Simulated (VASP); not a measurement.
# Cd3O4 (C2/m) in VASP: single point with PBE

Aim: the single point of Cd3O4 with PBE.

Everything below comes from runs of VASP 6.6.1. Logs are shortened: lines on timing, memory, paths and dates and some standing lists are left out, and cuts for length are marked.

**1. The cell of the first run**

The structure is monoclinic, space group C2/m (No. 12). Conventional cell: a = 11.920 Å, b = 3.105 Å, c = 5.551 Å, α = 90.00°, β = 115.66°, γ = 90.00°. Within 2.9 Å of Cd (site symmetry m) lie 6 O at 2.20 to 2.35 Å and 3 Cd at 2.74 to 2.77 Å. Cd (site symmetry 2/m) has 6 O at 2.28 to 2.33 Å and 4 Cd at 2.77 to 3.11 Å within 3.2 Å. O (site symmetry m) has 4 Cd at 2.20 to 2.28 Å and 12 O at 2.96 to 3.45 Å within 3.5 Å. Within 3.5 Å of O (site symmetry m) lie 5 Cd at 2.33 to 2.35 Å and 12 O at 2.95 to 3.48 Å.

**2. Single point, PBE**

INCAR

```
SYSTEM = Cd3O4
PREC     = Accurate       ! precision mode
ENCUT    = 600            ! plane-wave cutoff, eV
EDIFF    = 1E-6           ! SCF threshold, eV
ISMEAR   = 0              ! smearing method
SIGMA    = 0.1            ! smearing width, eV
LREAL    = .False.        ! projectors in reciprocal space
LASPH    = .True.         ! aspherical terms in the spheres
NELM     = 120            ! most SCF steps
ALGO     = Normal         ! electronic algorithm
ISIF     = 2              ! what is computed and relaxed
LWAVE    = .False.        ! write WAVECAR
LCHARG   = .True.         ! write CHGCAR
GGA      = PE             ! functional
LELF     = .True.         ! ELF
LVHAR    = .True.       
NBANDS   = 39             ! bands
GGA_COMPAT= .False.
```

KPOINTS

```
Automatic mesh
0
Gamma
  6 6 4
  0 0 0
```

POSCAR

```
Cd3O4
1.0
    5.9600955372     -1.5525862015      0.0000000000
    5.9600955372      1.5525862015      0.0000000000
   -2.4037080912      0.0000000000      5.0034621221
Cd O
3 4
Direct
    0.7440000000      0.7440000000      0.6970000000
    0.2560000000      0.2560000000      0.3030000000
    0.0000000000      0.0000000000      0.0000000000
    0.1130000000      0.1130000000      0.4530000000
    0.8870000000      0.8870000000      0.5470000000
    0.6400000000      0.6400000000      0.9720000000
    0.3600000000      0.3600000000      0.0280000000
```

Potentials or basis: VASP PAW PBE potentials, release 64 (Cd, O).

Started as:

```console
$ cat potpaw_PBE.64/Cd/POTCAR potpaw_PBE.64/O/POTCAR > POTCAR
$ mpirun -np 1 vasp_std > vasp.out
```

OUTCAR:

```text
SYSTEM = Cd3O4
   PREC = Accurate
   ENCUT = 600
   EDIFF = 1E-6
   ISMEAR = 0
   LREAL = .False.
   LASPH = .True.
   NELM = 120
   ISIF = 2
   GGA = PE

 ion  position               nearest neighbor table
   1  0.744  0.744  0.697-   5 2.20   4 2.20   4 2.20   7 2.34   7 2.34   6 2.35   2 2.74   2 2.74
                             3 2.77   2 3.65   2 3.65
   2  0.256  0.256  0.303-   4 2.20   5 2.20   5 2.20   6 2.34   6 2.34   7 2.35   1 2.74   1 2.74
                             3 2.77   1 3.65   1 3.65
   3  0.000  0.000  0.000-   4 2.28   5 2.28   6 2.33   6 2.33   7 2.33   7 2.33   1 2.77   2 2.77

   4  0.113  0.113  0.453-   2 2.20   1 2.20   1 2.20   3 2.28
   5  0.887  0.887  0.547-   1 2.20   2 2.20   2 2.20   3 2.28
   6  0.640  0.640  0.972-   3 2.33   3 2.33   2 2.34   2 2.34   1 2.35
   7  0.360  0.360  0.028-   3 2.33   3 2.33   1 2.34   1 2.34   2 2.35

  LATTYP: Found a base centered monoclinic cell.
 ALAT       =    11.9201910744
 B/A-ratio  =     0.2604968648
 C/A-ratio  =     0.4656717254
 COS(beta)  =    -0.4330306522

  Lattice vectors:

 A1 = (   5.9600955372,  -1.5525862015,   0.0000000000)
 A2 = (   5.9600955372,   1.5525862015,   0.0000000000)
 A3 = (  -2.4037080912,   0.0000000000,   5.0034621221)

Analysis of symmetry for initial positions (statically):
=====================================================================
 Subroutine PRICEL returns:
 Original cell was already a primitive cell.

 Routine SETGRP: Setting up the symmetry group for a
 base centered monoclinic supercell.

 Subroutine GETGRP returns: Found  4 space group operations
 (whereof  4 operations were pure point group operations)
 out of a pool of  4 trial point group operations.

The static configuration has the point symmetry C_2h.

Analysis of symmetry for dynamics (positions and initial velocities):
=====================================================================
 Subroutine PRICEL returns:
 Original cell was already a primitive cell.

 Routine SETGRP: Setting up the symmetry group for a
 base centered monoclinic supercell.

 Subroutine GETGRP returns: Found  4 space group operations
 (whereof  4 operations were pure point group operations)
 out of a pool of  4 trial point group operations.

The dynamic configuration has the point symmetry C_2h.

 Subroutine INISYM returns: Found  4 space group operations
 (whereof  4 operations are pure point group operations),
 and found     1 'primitive' translations

----------------------------------------------------------------------------------------

                                     Primitive cell

  volume of cell :      92.5997

  direct lattice vectors                    reciprocal lattice vectors
     5.960095537 -1.552586202  0.000000000     0.083891273 -0.322043310  0.040302120
     5.960095537  1.552586202  0.000000000     0.083891273  0.322043310  0.040302120
    -2.403708091  0.000000000  5.003462122     0.000000000  0.000000000  0.199861611

  length of vectors
     6.158998516  6.158998516  5.550895945     0.335222166  0.335222166  0.199861611

  position of ions in fractional coordinates (direct lattice)
     0.744000000  0.744000000  0.697000000
     0.256000000  0.256000000  0.303000000
     0.000000000  0.000000000  0.000000000
     0.113000000  0.113000000  0.453000000
     0.887000000  0.887000000  0.547000000
     0.640000000  0.640000000  0.972000000
     0.360000000  0.360000000  0.028000000

  ion indices of the primitive-cell ions
   primitive index   ion index
                 1           1
                 2           2
                 3           3
                 4           4
                 5           5
                 6           6
                 7           7

----------------------------------------------------------------------------------------

 KPOINTS: Automatic mesh

Automatic generation of k-mesh.
 Grid dimensions read from file:
 generate k-points for:    6    6    4

 Generating k-lattice:

  Cartesian coordinates                     Fractional coordinates (reciprocal lattice)
     0.013981879 -0.053673885  0.006717020     0.166666667  0.000000000  0.000000000
     0.013981879  0.053673885  0.006717020     0.000000000  0.166666667  0.000000000
     0.000000000  0.000000000  0.049965403     0.000000000  0.000000000  0.250000000

  Length of vectors
     0.055870361  0.055870361  0.049965403

  Shift w.r.t. Gamma in fractional coordinates (k-lattice)
     0.000000000  0.000000000  0.000000000

 Subroutine IBZKPT returns following result:
 ===========================================

 Found     47 irreducible k-points:

 Following reciprocal coordinates:
            Coordinates               Weight
  0.000000  0.000000  0.000000      1.000000
  0.166667  0.000000  0.000000      4.000000
  0.333333  0.000000  0.000000      4.000000
  0.500000  0.000000  0.000000      2.000000
  0.166667  0.166667  0.000000      2.000000
  0.333333  0.166667  0.000000      4.000000
[... 16 lines left out ...]
 -0.333333  0.166667  0.250000      4.000000
 -0.166667  0.166667  0.250000      4.000000
 [... further k-points ...]
   k-points           NKPTS =     47   k-points in BZ     NKDIM =     47   number of bands    NBANDS=     39
   number of dos      NEDOS =    301   number of ions     NIONS =      7
   total plane-waves  NPLWV = 120000
   dimension x,y,z NGX =    50 NGY =   50 NGZ =   48
   dimension x,y,z NGXF=   100 NGYF=  100 NGZF=   96
   ions per type =               3   4
   NGX,Y,Z   is equivalent  to a cutoff of  13.50, 13.50, 14.38 a.u.
   NGXF,Y,Z  is equivalent  to a cutoff of  26.99, 26.99, 28.75 a.u.
 SYSTEM =  Cd3O4
   PREC   = accura    normal or accurate (medium, high low for compatibility)
   ISTART =      0    job   : 0-new  1-cont  2-samecut
   ICHARG =      2    charge: 1-file 2-atom 10-const
   ISPIN  =      1    spin polarized calculation?
   LNONCOLLINEAR =      F non collinear calculations
   LSORBIT =      F    spin-orbit coupling
   LASPH  =      T    aspherical Exc in radial PAW
   ENCUT  =  600.0 eV  44.10 Ry    6.64 a.u.  12.30 12.30 11.09*2*pi/ulx,y,z
   NELM   =    120;   NELMIN=  2; NELMDL= -5     # of ELM steps
   EDIFF  = 0.1E-05   stopping-criterion for ELM
   LREAL  =      F    real-space projection
   EDIFFG = 0.1E-04   stopping-criterion for IOM
   NSW    =      0    number of steps for IOM
   IBRION =     -1    ionic relax: 0-MD 1-quasi-New 2-CG
   NFREE  =      0    steps in history (QN), initial steepest desc. (CG)
   ISIF   =      2    stress and relaxation
   ISYM   =      2    0-nonsym 1-usesym 2-fastsym
   POTIM  = 0.5000    time-step for ionic-motion
   TEBEG  =    0.0;   TEEND  =   0.0 temperature during run
   PSTRESS=    0.0 pullay stress
   NELECT =      60.0000    total number of electrons
   NUPDOWN=      -1.0000    fix difference up-down
   EMIN   =  10.00;   EMAX   =-10.00  energy-range for DOS
   EFERMI =   0.00;   METHOD = LEGACY
   ISMEAR =     0;   SIGMA  =   0.10  broadening in eV -4-tet -1-fermi 0-gaus
   EFERMI_NEDOS =   21; number of points for ismear=-14 and -15
   IALGO  =     38    algorithm
   IMIX   =      4    mixing-type and parameters
     AMIX     =   0.40;   BMIX     =  1.00
     AMIX_MAG =   1.60;   BMIX_MAG =  1.00
  volume/ion in A,a.u.               =      13.23        89.27
  Fermi-wavevector in a.u.,A,eV,Ry     =   1.416627  2.677036 27.304593  2.006831
  Thomas-Fermi vector in A             =   2.537941
   LORBIT       =      0    0 simple, 1 ext, 2 COOP (PROOUT), +10 PAW based schemes
   GGA     = PE    functional components
   LHFCALC =     F    Hartree Fock is set to
   AEXX    =    0.0000 exact exchange contribution
   IVDW    =     0    specifies the selected vdW correction
   LEPSILON=     F    determine dielectric tensor
   LRPA    =     F    only Hartree local field effects (RPA)
 non-spin polarized calculation
 Gauss-broadening in eV      SIGMA  =   0.10
  energy-cutoff  :      600.00
  volume of cell :       92.60
 maximum number of plane-waves:      3106
 NGX is ok and might be reduce to    50
   NGX = 25   NGY = 25   NGZ = 23

 number of electron      60.0000001 magnetization

 Free energy of the ion-electron system (eV)
  ---------------------------------------------------
  ext. energy  EPLUGINS =         0.00000000
  ---------------------------------------------------
  free energy    TOTEN  =       -24.24909303 eV

  energy without entropy =      -24.18516470  energy(sigma->0) =      -24.21712887

 E-fermi :   0.8533     XC(G=0): -11.0613

 val. band max:        0.8473090184   @ k =   0.5000   0.3333   0.0000
 cond. band min:       0.8578684050   @ k =   0.5000   0.5000   0.2500
 fundamental gap:      0.0105593866
 Fermi energy:         0.8532649358

 k-point     1 :       0.0000    0.0000    0.0000
  band No.  band energies     occupation
      1     -16.4733      2.00000
      2     -15.8450      2.00000
      3     -15.6469      2.00000
      4     -15.4492      2.00000
      5      -7.0200      2.00000
      6      -6.9336      2.00000
[... 31 lines left out ...]
     38      12.1038      0.00000
     39      14.2503      0.00000

 k-point     2 :       0.1667    0.0000    0.0000
  band No.  band energies     occupation
      1     -16.3239      2.00000
      2     -15.8105      2.00000
      3     -15.6206      2.00000
      4     -15.4498      2.00000
      5      -6.9327      2.00000
      6      -6.7784      2.00000
[... 31 lines left out ...]
     38      12.0872      0.00000
     39      12.1457      0.00000

 k-point     3 :       0.3333    0.0000    0.0000
  band No.  band energies     occupation
      1     -16.0126      2.00000
      2     -15.7502      2.00000
      3     -15.5598      2.00000
      4     -15.4365      2.00000
      5      -6.8622      2.00000
      6      -6.7540      2.00000
[... 31 lines left out ...]
     38      10.9750      0.00000
     39      12.1054      0.00000

 k-point     4 :       0.5000    0.0000    0.0000
  band No.  band energies     occupation
      1     -15.8699      2.00000
      2     -15.7114      2.00000
      3     -15.5039      2.00000
      4     -15.4358      2.00000
      5      -6.8641      2.00000
      6      -6.7084      2.00000
[... 31 lines left out ...]
     38      11.7902      0.00000
     39      12.7704      0.00000
[... 754 lines left out ...]
     38      11.3883      0.00000
     39      12.0103      0.00000

 k-point    23 :      -0.3333    0.1667    0.2500
  band No.  band energies     occupation
      1     -15.8542      2.00000
      2     -15.7433      2.00000
      3     -15.4950      2.00000
      4     -15.4240      2.00000
      5      -6.8904      2.00000
      6      -6.8569      2.00000
[... 31 lines left out ...]
     38      11.8340      0.00000
     39      12.5605      0.00000

 k-point    24 :      -0.1667    0.1667    0.2500
  band No.  band energies     occupation
      1     -15.9820      2.00000
      2     -15.7606      2.00000
      3     -15.5753      2.00000
      4     -15.4409      2.00000
      5      -6.9062      2.00000
      6      -6.7338      2.00000
[... 31 lines left out ...]
     38      11.1160      0.00000
     39      11.7011      0.00000

 [... further k-points ...]

------------------------ aborting loop because EDIFF is reached ----------------------------------------

  FORCE on cell =-STRESS in cart. coord.  units (eV):
  Direction    XX          YY          ZZ          XY          YZ          ZX
  --------------------------------------------------------------------------------------
  -------------------------------------------------------------------------------------
  Total        5.6733327      9.4548800      5.9172039      0.0000000      0.0000000      1.3897012
  in kB       98.1610690    163.5901117    102.3805746      0.0000000      0.0000000     24.0448723
  external PRESSURE =     121.3772518 kB  Pullay stress =       0.0000000 kB

 VOLUME and BASIS-vectors are now :
 -----------------------------------------------------------------------------
  energy-cutoff  :      600.00
  volume of cell :       92.60
      direct lattice vectors                 reciprocal lattice vectors
     5.960095537 -1.552586202  0.000000000     0.083891273 -0.322043310  0.040302120
     5.960095537  1.552586202  0.000000000     0.083891273  0.322043310  0.040302120
    -2.403708091  0.000000000  5.003462122     0.000000000  0.000000000  0.199861611

 POSITION                                       TOTAL-FORCE (eV/Angst)
 -----------------------------------------------------------------------------------
      7.19324      0.00000      3.48741        -2.963642      0.000000      2.336892
      2.32325      0.00000      1.51605         2.963642      0.000000     -2.336892
      0.00000      0.00000      0.00000        -0.000000      0.000000      0.000000
      0.25810      0.00000      2.26657        -0.214831      0.000000     -0.398127
      9.25838      0.00000      2.73689         0.214831      0.000000      0.398127
      5.29252      0.00000      4.86337        -0.338790      0.000000      0.532801
      4.22396      0.00000      0.14010         0.338790      0.000000     -0.532801
 -----------------------------------------------------------------------------------
    total drift:                                0.000000     -0.000000     -0.000000

  FREE ENERGIE OF THE ION-ELECTRON SYSTEM (eV)
  ---------------------------------------------------
  free  energy   TOTEN  =       -24.2490930278 eV

  energy  without entropy=      -24.1851647033  energy(sigma->0) =      -24.21712887
```

Run time: 6 min. Hardware: 1 thread of Intel Xeon 8481C, shared host; peak memory 0.43 GiB.

Results:

* Free energy: -24.2491 eV
* Pressure: 12.1 GPa
* Largest force: 3.774 eV/Å
* Band gap on the k mesh: zero (bands 30 and 31 overlap by 0.30 eV)

Forces on the atoms (eV/Å):
```
Cd  -2.964  0.000  2.337
Cd   2.964  0.000 -2.337
Cd   0.000  0.000  0.000
O   -0.215  0.000 -0.398
O    0.215  0.000  0.398
O   -0.339  0.000  0.533
O    0.339  0.000 -0.533
```

Stress tensor (GPa, compression positive):
```
 9.82  0.00  2.40
 0.00 16.36  0.00
 2.40  0.00 10.24
```

Levels at points of the mesh, in eV from the Fermi level:
| k point | band 26 | band 27 | band 28 | band 29 | band 30 | band 31 | band 32 | band 33 | band 34 | band 35 |
| --- | --- | --- | --- | --- | --- | --- | --- | --- | --- | --- |
| (0.00, 0.00, 0.00) | -0.93 | -0.75 | -0.22 | -0.13 | 0.10 | 0.19 | 1.47 | 5.56 | 6.29 | 6.78 |
| (0.50, 0.00, 0.00) | -1.82 | -1.09 | -1.04 | -0.38 | -0.03 | 0.05 | 6.01 | 6.22 | 7.25 | 7.68 |
| (0.50, 0.50, 0.00) | -0.59 | -0.34 | -0.10 | -0.07 | -0.02 | 0.28 | 3.50 | 4.36 | 7.11 | 7.28 |
| (0.00, 0.00, 0.50) | -1.12 | -0.92 | -0.61 | -0.09 | 0.18 | 0.22 | 4.07 | 4.08 | 7.08 | 8.17 |
| (0.50, 0.00, 0.50) | -1.08 | -0.93 | -0.54 | -0.42 | -0.14 | 0.18 | 5.67 | 5.93 | 6.47 | 7.48 |
| (0.50, 0.50, 0.50) | -1.01 | -0.78 | -0.67 | -0.40 | -0.02 | 0.14 | 3.85 | 5.06 | 6.11 | 7.54 |

Caveat: the stress differs along the axes, from 10 to 16 GPa; semilocal functionals underestimate gaps, and a narrow one can read as zero; forces of over 1 eV/Å act on the atoms, so gaps and moduli don't describe the material at rest.
